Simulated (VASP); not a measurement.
# Al6H17 (a cell with a defect) in VASP: a series of runs, part 2 of 3

VASP 6.6.1. Earlier steps stand in the parts before.

## (3) Single point, r2SCAN

Contents of POSCAR:

```
Al6H17
1.0
    5.4329100000      0.0000000000      0.0000000000
    0.0000000000      7.4137870000      0.0000000000
    0.0000000000      0.0000000000      5.8051510000
Al H
6 17
Direct
    0.7792140860      0.9022919056     -0.0053400850
    0.3493155602      0.0574335357     -0.0510064252
    0.2729660532      0.5820372234      0.4324779838
    0.5289614590      0.0253851372      0.5380738589
    0.8341202045      0.4238724420      0.5738352026
    0.0474331436      0.4734422502      0.0361403175
    0.4352179587      0.1732987473      0.2997338054
    0.6418475550      0.1139498613      0.0495766605
    0.4218917670      0.7568601580      0.4914600843
    0.8067315674      0.9151733116      0.3353745665
    0.2203055085      0.2544178839     -0.0053573111
    0.1607057728      0.3982849791      0.5238623423
    0.2223486124      0.5847483884      0.1867996199
    0.8949347587      0.6731377635      0.5351281991
    0.7543655242      0.2045648196      0.5555927830
    0.0882215976     -0.0490167845     -0.0673712019
    0.4927745904      0.8568765194      0.0609975520
    0.8886766024      0.6734345079      0.0560019886
    0.7524512646      0.4462766465      0.2595453589
    0.2108998677      0.5634906965      0.7783432334
    0.7305293112      0.8775407224      0.7137798827
    0.8211253269      0.4132570844      0.8680049838
    0.5048123381      0.4548147930      0.5408644840
```

Contents of INCAR.step1:

```
SYSTEM = Al6H17
PREC = Accurate
ENCUT = 440
ISMEAR = -1
SIGMA = 0.05
LREAL = .False.
LASPH = .True.
NELM = 120
NELECT = 36.0
NBANDS = 34
GGA = PE
ALGO = Normal
EDIFF = 1E-5
LWAVE = .True.
LCHARG = .False.
GGA_COMPAT = .False.
```

Contents of INCAR.step2:

```
SYSTEM = Al6H17
PREC = Accurate
ENCUT = 440
EDIFF = 1E-6
ISMEAR = -1
SIGMA = 0.05
LREAL = .False.
LASPH = .True.
NELM = 120
ALGO = Normal
ISIF = 2
LWAVE = .False.
LCHARG = .False.
METAGGA = R2SCAN
LMIXTAU = .True.
NELECT = 36.0
NBANDS = 34
ISTART = 1
GGA_COMPAT = .False.
```

Contents of KPOINTS:

```
regular mesh
0
Gamma
  2 1 2
  0 0 0
```

Potentials or basis: VASP PAW PBE potentials, release 64 (Al, H).

Command:

```
cat potpaw_PBE.64/Al/POTCAR potpaw_PBE.64/H/POTCAR > POTCAR
cp INCAR.step1 INCAR
mpirun -np 1 vasp_std > vasp.out
cp INCAR.step2 INCAR
mpirun -np 1 vasp_std > vasp.out
```

OUTCAR:

```text
SYSTEM = Al6H17
   PREC = Accurate
   ENCUT = 440
   EDIFF = 1E-6
   ISMEAR = -1
   LREAL = .False.
   LASPH = .True.
   NELM = 120
   ISIF = 2
   METAGGA = R2SCAN
   NELECT = 36.0
   ISTART = 1

 ion  position               nearest neighbor table
   1  0.779  0.902  0.995-  17 1.64  21 1.66  16 1.75   8 1.77  18 1.83  10 1.99   2 2.62   4 3.12
                             2 3.31
   2  0.349  0.057  0.949-  16 1.63  11 1.64   8 1.74  17 1.80   4 2.59   1 2.62   1 3.31
[... 376 lines left out ...]
  Total        3.8969145      0.9259875      6.6140804      3.9531599      2.8621807      5.6845003
  in kB       26.7020939      6.3449702     45.3204191     27.0874937     19.6119826     38.9508321
  external PRESSURE =      26.1224944 kB  Pullay stress =       0.0000000 kB

 VOLUME and BASIS-vectors are now :
 -----------------------------------------------------------------------------
  energy-cutoff  :      440.00
  volume of cell :      233.82
      direct lattice vectors                 reciprocal lattice vectors
     5.432910000  0.000000000  0.000000000     0.184063421  0.000000000  0.000000000
     0.000000000  7.413787000  0.000000000     0.000000000  0.134883832  0.000000000
     0.000000000  0.000000000  5.805151000     0.000000000  0.000000000  0.172260808

 POSITION                                       TOTAL-FORCE (eV/Angst)
 -----------------------------------------------------------------------------------
      4.23340      6.68940      5.77415         0.826960     -0.303332      1.509844
      1.89780      0.42580      5.50905         0.867894     -0.069846      0.058068
      1.48300      4.31510      2.51060         0.140433      0.130619      4.820963
      2.87380      0.18820      3.12360         0.761324      0.428025     -1.007414
      4.53170      3.14250      3.33120        -0.388603      0.973793     -1.571937
      0.25770      3.51000      0.20980        -1.396081     -0.099370     -1.961061
[... 15 lines left out ...]
      4.46110      3.06380      5.03890        -0.232054     -0.300230     -0.781668
      2.74260      3.37190      3.13980         0.557246      0.007695      0.041992
 -----------------------------------------------------------------------------------
    total drift:                                0.000257      0.000174     -0.002844

  FREE ENERGIE OF THE ION-ELECTRON SYSTEM (eV)
  ---------------------------------------------------
  free  energy   TOTEN  =       -91.7962057033 eV

  energy  without entropy=      -91.7962052699  energy(sigma->0) =      -91.79620549
```

OSZICAR.step1:

```text
N       E                     dE             d eps       ncg     rms          rms(c)
DAV:   1     0.284037224701E+02    0.28404E+02   -0.11793E+04   272   0.737E+02
DAV:   2    -0.706256718312E+02   -0.99029E+02   -0.93364E+02   322   0.124E+02
DAV:   3    -0.770883451805E+02   -0.64627E+01   -0.64223E+01   344   0.323E+01
DAV:   4    -0.771737523309E+02   -0.85407E-01   -0.85377E-01   368   0.405E+00
DAV:   5    -0.771756604526E+02   -0.19081E-02   -0.19081E-02   368   0.575E-01    0.137E+01
DAV:   6    -0.730734960541E+02    0.41022E+01   -0.22719E+00   318   0.551E+00    0.712E+00
DAV:   7    -0.718076492232E+02    0.12658E+01   -0.30487E+00   318   0.679E+00    0.116E+00
DAV:   8    -0.718415714048E+02   -0.33922E-01   -0.19307E-01   302   0.189E+00    0.533E-01
DAV:   9    -0.718502621118E+02   -0.86907E-02   -0.17532E-02   328   0.544E-01    0.280E-01
DAV:  10    -0.718535351161E+02   -0.32730E-02   -0.33566E-03   292   0.242E-01    0.749E-02
DAV:  11    -0.718539719096E+02   -0.43679E-03   -0.63139E-04   310   0.104E-01    0.414E-02
DAV:  12    -0.718539966559E+02   -0.24746E-04   -0.76600E-05   326   0.435E-02    0.111E-02
DAV:  13    -0.718540060076E+02   -0.93517E-05   -0.29987E-05   294   0.244E-02
   1 F= -.71854006E+02 E0= -.71854004E+02  d E =-.450985E-05
```

Run time: 2.4 min. Hardware: 1 thread of Intel Xeon 8481C, shared host; peak memory 0.29 GiB.

Results:

```yaml
Free_energy: -91.7962 eV
Largest_force: 4.825 eV/Å
```

Forces on the atoms (eV/Å):
```
Al   0.827 -0.303  1.510
Al   0.868 -0.070  0.058
Al   0.140  0.131  4.821
Al   0.761  0.428 -1.007
Al  -0.389  0.974 -1.572
Al  -1.396 -0.099 -1.961
H   -0.308 -1.399  0.478
H    0.811  0.019 -0.839
H   -0.046  1.143 -0.242
H   -0.697  0.499 -0.561
H   -0.858  1.403  0.335
H   -1.413 -1.290 -0.236
H    0.727  0.353 -1.420
H    0.686 -1.461 -0.136
H    0.429 -0.026  0.262
H   -0.708 -0.100  0.436
H   -1.030 -0.298 -0.090
H   -0.287  0.830 -0.350
H    1.633 -0.466 -0.265
H   -0.234 -0.177  1.388
H    0.159  0.204  0.131
H   -0.232 -0.300 -0.782
H    0.557  0.008  0.042
```

Caveat: the k points lie up to 0.85 Å⁻¹ apart, too coarse for converged energies, forces and pressures; the cell carries a net charge on a neutralising background, which shifts energy and pressure; the cell is charged against a uniform background, so pressure and absolute levels hang on convention; the atoms stand as in a frame of molecular dynamics; the PAW data sets were made with another functional, which shifts forces and pressure a little.

## (4) Single point, r2SCAN

Contents of POSCAR:

```
Al6H17
1.0
    5.4329100000      0.0000000000      0.0000000000
    0.0000000000      7.4137870000      0.0000000000
    0.0000000000      0.0000000000      5.8051510000
Al H
6 17
Direct
    0.7407264247      0.9109244709      0.0171916286
    0.2781198290      0.0370660770     -0.0622895081
    0.2615909338      0.5500697552      0.5767636363
    0.4464458274     -0.0017534898      0.5104604514
    0.7961847334      0.4175733670      0.5333022345
    0.0282169224      0.5037506473      0.0291120765
    0.2654194529      0.1363001122      0.3237297359
    0.5451590400      0.0895358877      0.0546411282
    0.3643167290      0.7640899314      0.4755259596
    0.6954836358      0.9871338359      0.3213180846
    0.1478397397      0.3074542066     -0.0181735152
    0.0957497915      0.3891128785      0.6304573301
    0.1662644881      0.5949725828      0.2858323582
    0.9390179480      0.6382568045      0.5336984344
    0.8185116264      0.1947452766      0.6329378857
   -0.0404939526      0.0459549216      0.0571905882
    0.3578192902      0.8134439255      0.0354512742
    0.8936647211      0.6878940547      0.1550002748
    0.8470782693      0.4306436103      0.2728438933
    0.2093537349      0.6171609732      0.8676260101
    0.7546600257      0.9053267918      0.7528830861
    0.7820670690      0.4341910551      0.8434233666
    0.5232554929      0.4267050025      0.4633126684
```

Contents of INCAR.step1:

```
SYSTEM = Al6H17
PREC = Accurate ; ENCUT = 440
ISMEAR = -1 ; SIGMA = 0.05
LREAL = .FALSE. ; LASPH = .TRUE.
NELM = 120 ; NELECT = 36.0
NBANDS = 34 ; GGA = PE
ALGO = Normal ; EDIFF = 1E-5
LWAVE = .TRUE. ; LCHARG = .FALSE.
GGA_COMPAT = .FALSE.
```

Contents of INCAR.step2:

```
SYSTEM = Al6H17
PREC = Accurate ; ENCUT = 440
EDIFF = 1E-6 ; ISMEAR = -1
SIGMA = 0.05 ; LREAL = .FALSE.
LASPH = .TRUE. ; NELM = 120
ALGO = Normal ; ISIF = 2
LWAVE = .FALSE. ; LCHARG = .TRUE.
METAGGA = R2SCAN ; LMIXTAU = .TRUE.
LELF = .TRUE. ; LVHAR = .TRUE.
NELECT = 36.0 ; NBANDS = 34
ISTART = 1 ; GGA_COMPAT = .FALSE.
```

Contents of KPOINTS:

```
Automatic mesh
0
G
  2 1 2
  0 0 0
```

Potentials or basis: VASP PAW PBE potentials, release 64 (Al, H).

Command:

```
cat potpaw_PBE.64/Al/POTCAR potpaw_PBE.64/H/POTCAR > POTCAR
cp INCAR.step1 INCAR
mpirun -np 1 vasp_std > vasp.out
cp INCAR.step2 INCAR
mpirun -np 1 vasp_std > vasp.out
```

OUTCAR:

```text
SYSTEM = Al6H17
   PREC = Accurate
   ENCUT = 440
   EDIFF = 1E-6
   ISMEAR = -1
   LREAL = .FALSE.
   LASPH = .TRUE.
   NELM = 120
   ISIF = 2
   METAGGA = R2SCAN
   NELECT = 36.0
   ISTART = 1

 ion  position               nearest neighbor table
   1  0.741  0.911  0.017-  21 1.54  16 1.57   8 1.71  10 1.87  18 2.02   2 2.72   2 3.10   4 3.34

   2  0.278  0.037  0.938-   8 1.65  17 1.80  16 1.87   4 2.66   1 2.72   1 3.10
   3  0.262  0.550  0.577-  12 1.53   9 1.78  20 1.78  13 1.80  23 1.81  14 1.89   5 2.72   6 2.94
                             5 3.08
   4  0.446  0.998  0.510-  10 1.74   7 1.79   9 1.80   2 2.66   1 3.34
   5  0.796  0.418  0.533-  23 1.54  19 1.54  12 1.74  15 1.75  22 1.81  14 1.81   3 2.72   3 3.08
                             6 3.21   6 3.25
   6  0.028  0.504  0.029-  20 1.60  11 1.62  18 1.71  22 1.79  13 1.80  19 1.81   3 2.94   5 3.21
                             5 3.25
   7  0.265  0.136  0.324-   4 1.79
   8  0.545  0.090  0.055-   2 1.65   1 1.71
   9  0.364  0.764  0.476-   3 1.78   4 1.80
  10  0.695  0.987  0.321-   4 1.74   1 1.87
  11  0.148  0.307  0.982-   6 1.62
  12  0.096  0.389  0.630-   3 1.53   5 1.74
  13  0.166  0.595  0.286-   3 1.80   6 1.80
  14  0.939  0.638  0.534-   5 1.81   3 1.89
  15  0.819  0.195  0.633-   5 1.75
  16  0.960  0.046  0.057-   1 1.57   2 1.87
  17  0.358  0.813  0.035-   2 1.80
  18  0.894  0.688  0.155-   6 1.71   1 2.02
  19  0.847  0.431  0.273-   5 1.54   6 1.81
  20  0.209  0.617  0.868-   6 1.60   3 1.78
  21  0.755  0.905  0.753-   1 1.54
  22  0.782  0.434  0.843-   6 1.79   5 1.81
  23  0.523  0.427  0.463-   5 1.54   3 1.81

  LATTYP: Found a simple orthorhombic cell.
 ALAT       =     5.4329100000
 B/A-ratio  =     1.0685159519
 C/A-ratio  =     1.3646069970

  Lattice vectors:

 A1 = (  -5.4329100000,   0.0000000000,   0.0000000000)
 A2 = (   0.0000000000,   0.0000000000,   5.8051510000)
 A3 = (   0.0000000000,   7.4137870000,   0.0000000000)

Analysis of symmetry for initial positions (statically):
[... 169 lines left out ...]
  Thomas-Fermi vector in A             =   1.997380
   LORBIT       =      0    0 simple, 1 ext, 2 COOP (PROOUT), +10 PAW based schemes
   METAGGA = R2SCAN    functional components
   LHFCALC =     F    Hartree Fock is set to
   AEXX    =    0.0000 exact exchange contribution
   IVDW    =     0    specifies the selected vdW correction
   LEPSILON=     F    determine dielectric tensor
   LRPA    =     F    only Hartree local field effects (RPA)
 non-spin polarized calculation
  energy-cutoff  :      440.00
  volume of cell :      233.82
 maximum number of plane-waves:      4940
 NGX is ok and might be reduce to    40
   NGX = 19   NGY = 25   NGZ = 19

 number of electron      35.9999999 magnetization

 Free energy of the ion-electron system (eV)
  ---------------------------------------------------
  ext. energy  EPLUGINS =         0.00000000
  ---------------------------------------------------
  free energy    TOTEN  =       -91.99642966 eV

  energy without entropy =      -91.99642964  energy(sigma->0) =      -91.99642965

 E-fermi :   2.3504     XC(G=0):  -8.5453

 val. band max:        1.4828357062   @ k =   0.5000   0.0000   0.5000
 cond. band min:       3.2179682183   @ k =   0.0000   0.0000   0.5000
 fundamental gap:      1.7351325121
 Fermi energy:         2.3504099434

 k-point     1 :       0.0000    0.0000    0.0000
  band No.  band energies     occupation
      1      -8.9528      2.00000
      2      -7.4798      2.00000
      3      -5.4779      2.00000
      4      -5.1813      2.00000
      5      -4.9475      2.00000
      6      -3.8191      2.00000
[... 121 lines left out ...]
     29       7.2493      0.00000
     30       7.4272      0.00000
 [bands above 30 left out]

------------------------ aborting loop because EDIFF is reached ----------------------------------------

  FORCE on cell =-STRESS in cart. coord.  units (eV):
  Direction    XX          YY          ZZ          XY          YZ          ZX
  --------------------------------------------------------------------------------------
  -------------------------------------------------------------------------------------
  Total        5.8882825      1.1356931      6.7392616      4.6425107      0.9635103      1.3033244
  in kB       40.3471706      7.7818962     46.1781749     31.8110025      6.6020806      8.9305247
  external PRESSURE =      31.4357472 kB  Pullay stress =       0.0000000 kB

 VOLUME and BASIS-vectors are now :
 -----------------------------------------------------------------------------
  energy-cutoff  :      440.00
  volume of cell :      233.82
      direct lattice vectors                 reciprocal lattice vectors
     5.432910000  0.000000000  0.000000000     0.184063421  0.000000000  0.000000000
     0.000000000  7.413787000  0.000000000     0.000000000  0.134883832  0.000000000
     0.000000000  0.000000000  5.805151000     0.000000000  0.000000000  0.172260808

 POSITION                                       TOTAL-FORCE (eV/Angst)
 -----------------------------------------------------------------------------------
      4.02430      6.75340      0.09980        -1.174781     -0.900940      2.134921
      1.51100      0.27480      5.44355        -0.427382      0.223947      0.501344
      1.42120      4.07810      3.34820        -0.610188      1.920640     -1.753649
      2.42550      7.40079      2.96330        -0.197023      0.338843     -0.250749
      4.32560      3.09580      3.09590         2.201611     -0.762008      2.489878
      0.15330      3.73470      0.16900        -1.036985     -0.546440      1.413689
[... 15 lines left out ...]
      4.24890      3.21900      4.89620         0.054300      0.745747      0.265928
      2.84280      3.16350      2.68960        -2.223827      0.675539      0.504741
 -----------------------------------------------------------------------------------
    total drift:                               -0.001920     -0.000077      0.005999

  FREE ENERGIE OF THE ION-ELECTRON SYSTEM (eV)
  ---------------------------------------------------
  free  energy   TOTEN  =       -91.9964296638 eV

  energy  without entropy=      -91.9964296369  energy(sigma->0) =      -91.99642965
```

It took 2.3 min on 1 thread of Intel Xeon 8481C, shared host; peak memory 0.29 GiB.

Results:

| Quantity | Value |
| --- | --- |
| Free energy | -91.9964 eV |
| Largest force | 3.410 eV/Å |

Forces on the atoms (eV/Å):
```
Al  -1.175 -0.901  2.135
Al  -0.427  0.224  0.501
Al  -0.610  1.921 -1.754
Al  -0.197  0.339 -0.251
Al   2.202 -0.762  2.490
Al  -1.037 -0.546  1.414
H    0.727 -0.959  0.252
H    0.303  0.506 -0.634
H    0.338  0.063  0.535
H   -0.385 -0.649  0.588
H    0.554 -0.669  0.068
H    0.323 -1.420 -0.023
H    0.852 -0.957 -0.340
H   -0.446 -0.138  0.250
H   -0.674  0.588 -0.797
H    1.537  0.279 -0.160
H    0.726  0.998 -0.012
H   -0.942  1.444 -0.961
H    0.165 -0.506 -1.645
H    0.804  0.277 -1.351
H   -0.468 -0.553 -1.076
H    0.054  0.746  0.266
H   -2.224  0.676  0.505
```

Caveat: the k points lie up to 0.85 Å⁻¹ apart, too coarse for converged energies, forces and pressures; the cell carries a net charge on a neutralising background, which shifts energy and pressure; the cell is charged against a uniform background, so pressure and absolute levels hang on convention; the PAW data sets were made with another functional, which shifts forces and pressure a little.

## (5) Single point, r2SCAN

Contents of POSCAR:

```
Al6H17
1.0
    5.4329100000      0.0000000000      0.0000000000
    0.0000000000      7.4137870000      0.0000000000
    0.0000000000      0.0000000000      5.8051510000
Al H
6 17
Direct
    0.7456041054      0.9301723937      0.0481468957
    0.3144539483      0.0865549550     -0.0539176328
    0.2611491816      0.5898065321      0.6167970480
    0.4551336208      0.0055437255      0.5138367632
    0.8263895408      0.4471533914      0.4844662955
   -0.0060188739      0.4888055187      0.0022393905
    0.2258826301      0.1140173032      0.3121365835
    0.5687007515      0.1708708383      0.0479401828
    0.3571566619      0.7871280899      0.4212465791
    0.7112210583      0.9604403256      0.3537203425
    0.1741424025      0.3184607273     -0.1177402621
    0.1360228680      0.4051370777      0.5077904089
    0.3130182536      0.5134487948      0.1890390104
    0.8883821009      0.6506796054      0.4911672410
    0.6842005481      0.2528802082      0.5741969503
    0.0297814615      0.0584856295     -0.0773106505
    0.4324570074      0.8889788714      0.1091961260
    0.8761971025      0.7135489595      0.0969656086
    0.9034016761      0.3411751646      0.2044046744
    0.1725962698      0.6575047273      0.9018197804
    0.6932564684      0.9133388914      0.7426335680
    0.8252851603      0.4351082652      0.7848891441
    0.6090290470      0.5599162749      0.6666320997
```

Contents of INCAR.step1:

```
  PREC = Accurate
  ENCUT = 440
  ISMEAR = -1
  SIGMA = 0.05
  LREAL = F
  LASPH = T
  NELM = 120
  NELECT = 36.0
  NBANDS = 34
  GGA = PE
  ALGO = Normal
  EDIFF = 1E-5
  LWAVE = T
  LCHARG = F
  GGA_COMPAT = F
```

Contents of INCAR.step2:

```
  PREC = Accurate
  ENCUT = 440
  EDIFF = 1E-6
  ISMEAR = -1
  SIGMA = 0.05
  LREAL = F
  LASPH = T
  NELM = 120
  ALGO = Normal
  ISIF = 2
  LWAVE = F
  LCHARG = T
  METAGGA = R2SCAN
  LMIXTAU = T
  LELF = T
  LVHAR = T
  NELECT = 36.0
  NBANDS = 34
  ISTART = 1
  GGA_COMPAT = F
```

Contents of KPOINTS:

```
regular mesh
0
Gamma
  2 1 2
```

Command:

```
cat potpaw_PBE.64/Al/POTCAR potpaw_PBE.64/H/POTCAR > POTCAR
cp INCAR.step1 INCAR
mpirun -np 1 vasp_std > vasp.out
cp INCAR.step2 INCAR
mpirun -np 1 vasp_std > vasp.out
```

Run time: 2.1 min. Hardware: 1 thread of Intel Xeon 8481C, shared host; peak memory 0.29 GiB.

It converged, with:

| Item | Value |
| --- | --- |
| Free energy | -91.0509 eV |
| Largest force | 2.684 eV/Å |

Forces in eV/Å, atoms in the order of the input:
```
Al  -0.395  0.455 -0.684
Al   0.319  0.442 -0.034
Al   1.632  0.818 -1.077
Al  -0.905  0.457  0.336
Al  -0.784 -2.042  0.524
Al   2.076 -0.302  1.136
H    0.990 -0.467 -0.008
H    0.994 -0.314 -0.143
H   -0.580 -0.564  1.051
H    0.442  0.185 -0.375
H    0.494  0.009  0.189
H    0.379 -0.201  0.416
H   -0.921  0.213  0.158
H    0.873  1.053 -0.286
H    0.101  0.159 -0.696
H   -1.944 -1.044  0.882
H    0.154 -0.038 -1.050
H   -0.424  0.046 -0.118
H   -0.627  0.760  0.644
H    0.579 -0.018 -1.929
H    0.221 -0.075  0.690
H   -0.017  0.206  0.664
H   -2.656  0.263 -0.288
```

Levels at points of the mesh, in eV from the Fermi level:
| k point | band 16 | band 17 | band 18 | band 19 | band 20 | band 21 |
| --- | --- | --- | --- | --- | --- | --- |
| (0.00, 0.00, 0.00) | -3.46 | -2.46 | -1.46 | 0.82 | 1.22 | 1.47 |
| (0.50, 0.00, 0.00) | -2.91 | -2.32 | -1.03 | 0.43 | 1.31 | 1.97 |
| (0.00, 0.00, 0.50) | -3.36 | -2.15 | -1.38 | 0.37 | 0.73 | 1.80 |
| (0.50, 0.00, 0.50) | -2.30 | -1.79 | -0.36 | 1.11 | 1.57 | 2.33 |

Caveat: the k points lie up to 0.85 Å⁻¹ apart, too coarse for converged energies, forces and pressures; the cell carries a net charge on a neutralising background, which shifts energy and pressure; the cell is charged against a uniform background, so pressure and absolute levels hang on convention; the atoms stand as in a frame of molecular dynamics; the PAW data sets were made with another functional, which shifts forces and pressure a little.

[end of part 2 of 3]
